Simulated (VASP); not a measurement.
Runs of VASP 6.6.1 on KMgF3. The structure is that of space group R-3m (No. 166), or close to it. The cells are those of the table. 

| cell | gap on the mesh (eV) | pressure (GPa) |
| --- | --- | --- |
| a = 4.474 Å, angles 60.0°, 5 atoms | 0.48 | 22.2 |
| a = 4.264 Å, angles 67.3°, 5 atoms | 3.02 | 10.8 |
| a = 4.082 Å, angles 101.4°, 5 atoms | (a) | 1.9 |
| a = 4.008 Å, angles 95.9°, 5 atoms | 6.85 | 0.4 |
| a = 4.017 Å, angles 82.7°, 5 atoms | 6.62 | 0.8 |
| a = 4.349 Å, angles 109.5°, 5 atoms | 4.20 | 6.0 |
| a = 3.990 Å, angles 92.7°, 5 atoms | (c) | (b) |
| a = 4.098 Å, angles 75.7°, 5 atoms | 5.35 | 3.6 |

Alike in all rows: task single point; level PBEsol; potentials or basis VASP PAW PBE potentials, release 64 (K_sv, Mg, F); no spin polarisation; k mesh 6 × 6 × 6; cutoff (eV) 600; smearing gaussian 0.05 eV.

Question: Estimate the missing entries.

Answer: (a) 6.15; (b) -0.1; (c) 7.05.

Caveats: the PAW data sets were made with another functional, which shifts forces and pressure a little; the cell stands under pressure (at least some runs); semilocal functionals underestimate gaps, and a narrow one can read as zero (at least some runs).

A k mesh can miss the band edges.

Timing: 8 timed runs behind this (PBEsol single point; inputs of 5 atoms) needed 68 s to 1.7 min of wall time each (median 1.7 min), on one MPI rank of Intel Xeon 8259CL. Launch command: `mpirun -np 1 vasp_std > vasp.out`. The hosts were shared with other jobs.
